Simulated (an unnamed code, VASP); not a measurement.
**Ga2SbAs in VASP and in the unnamed code**

```
Ga Sb As
1.0
     2.08353    1.20293    6.81224
    -2.08353    1.20293    6.81224
     0.00000   -2.40585    6.81224
Ga Sb As
2 1 1
Direct
  0.99481 0.99481 0.99481
  0.50489 0.50489 0.50489
  0.37535 0.37535 0.37535
  0.87495 0.87495 0.87495
```

Alike in both runs: functional PBEsol; k mesh 12 × 12 × 12; occupations fermi-dirac, width 0.15 eV; no spin polarisation.

The unnamed code relaxed the structure, and its values are those at the end. VASP's run is a single point on that final structure, the one shown.

```csv
,VASP,unnamed code
version,VASP 6.6.1,unnamed code
potentials or method,"VASP PAW PBE potentials, release 64 (Ga_d, Sb, As)","scalar-relativistic, plane waves, PAW"
plane-wave cutoff (eV),500,420
valence electrons in the cell,36,56
```

The unnamed code gave:

* gap on the k mesh at the Fermi level (eV): none
* pressure (GPa): 0.0

Task: What did VASP give for the same quantities?

Result: gap on the k mesh at the Fermi level (eV): none; pressure (GPa): 0.1.

VASP's potentials were made for PBE, not for PBEsol. A gap of «none» marks a metal or a gap that the smearing closes. The functional is the same, so the differences come from potentials, cutoffs and numerics. VASP's potentials hold 36 valence electrons a cell and the unnamed code's 56, so a difference there can come from the potentials and not from the codes.

Neither program's run includes spin-orbit coupling.

Time and hardware:

- unnamed code: 127 s of wall time on 2 threads of a virtual AMD Turin (Zen 5), started by `dft run input.yaml --threads 2 --pin off --max-ram 6144MiB --backend cpu --events-out ev --progress --plain --runs-dir out`.

Each time is that of a single run on a host shared with other jobs, which can slow it. The unnamed code's time covers its whole relaxation, of 4 steps. The unnamed code was a development build.
